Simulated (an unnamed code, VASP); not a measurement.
**One calculation of Li27H26Br, two programs**

```
CELL_PARAMETERS angstrom
0.00000 6.11025 6.11025
6.11025 0.00000 6.11025
6.11025 6.11025 0.00000
ATOMIC_POSITIONS crystal
Li 0.00000 0.00000 0.00000
Li 0.00000 0.00000 0.33333
Li 0.00000 0.00000 0.66667
Li 0.00000 0.33333 0.00000
Li 0.00000 0.33333 0.33333
Li 0.00000 0.33333 0.66667
Li 0.00000 0.66667 0.00000
Li 0.00000 0.66667 0.33333
Li 0.00000 0.66667 0.66667
Li 0.33333 0.00000 0.00000
Li 0.33333 0.00000 0.33333
Li 0.33333 0.00000 0.66667
Li 0.33333 0.33333 0.00000
Li 0.33333 0.33333 0.33333
Li 0.33333 0.33333 0.66667
Li 0.33333 0.66667 0.00000
Li 0.33333 0.66667 0.33333
Li 0.33333 0.66667 0.66667
Li 0.66667 0.00000 0.00000
Li 0.66667 0.00000 0.33333
Li 0.66667 0.00000 0.66667
Li 0.66667 0.33333 0.00000
Li 0.66667 0.33333 0.33333
Li 0.66667 0.33333 0.66667
Li 0.66667 0.66667 0.00000
Li 0.66667 0.66667 0.33333
Li 0.66667 0.66667 0.66667
Br 0.16667 0.16667 0.16667
H 0.16667 0.16667 0.50000
H 0.16667 0.16667 0.83333
H 0.16667 0.50000 0.16667
H 0.16667 0.50000 0.50000
H 0.16667 0.50000 0.83333
H 0.16667 0.83333 0.16667
H 0.16667 0.83333 0.50000
H 0.16667 0.83333 0.83333
H 0.50000 0.16667 0.16667
H 0.50000 0.16667 0.50000
H 0.50000 0.16667 0.83333
H 0.50000 0.50000 0.16667
H 0.50000 0.50000 0.50000
H 0.50000 0.50000 0.83333
H 0.50000 0.83333 0.16667
H 0.50000 0.83333 0.50000
H 0.50000 0.83333 0.83333
H 0.83333 0.16667 0.16667
H 0.83333 0.16667 0.50000
H 0.83333 0.16667 0.83333
H 0.83333 0.50000 0.16667
H 0.83333 0.50000 0.50000
H 0.83333 0.50000 0.83333
H 0.83333 0.83333 0.16667
H 0.83333 0.83333 0.50000
H 0.83333 0.83333 0.83333
```

Alike in both runs: task relaxation of the atoms; functional PBE; k mesh 3 × 3 × 3; occupations fermi-dirac, width 0.01 eV; no spin polarisation.

```csv
,VASP,unnamed code
version,VASP 6.6.1,unnamed code
potentials or method,"VASP PAW PBE potentials, release 64 (Li_sv, Br, H)","plane-wave PAW, scalar-relativistic"
plane-wave cutoff (eV),520,420
valence electrons in the cell,114,114
```

|  | VASP | unnamed code | unnamed code less VASP |
| --- | --- | --- | --- |
| gap on the k mesh at the Fermi level, each at its own relaxed structure (eV) | 3.53 | 3.53 | +0.007 |

The unnamed code's warnings: stress scf threshold loose.

Noted on VASP's run: the cutoff is under 1.25 times that of the potentials, so the pressure is a little rough.

Cost of the runs:

- unnamed code: 59 s of wall time on 1 thread of an Arm Neoverse V2, started by `dft run input.yaml --threads 1 --pin off --max-ram 2560MiB --backend cpu --events-out ev --progress --plain --runs-dir out`.

Each time is that of a single run on a host shared with other jobs, which can slow it. The unnamed code's time covers its whole relaxation, of 5 steps. The unnamed code was a development build. These times show the scale of the cost.
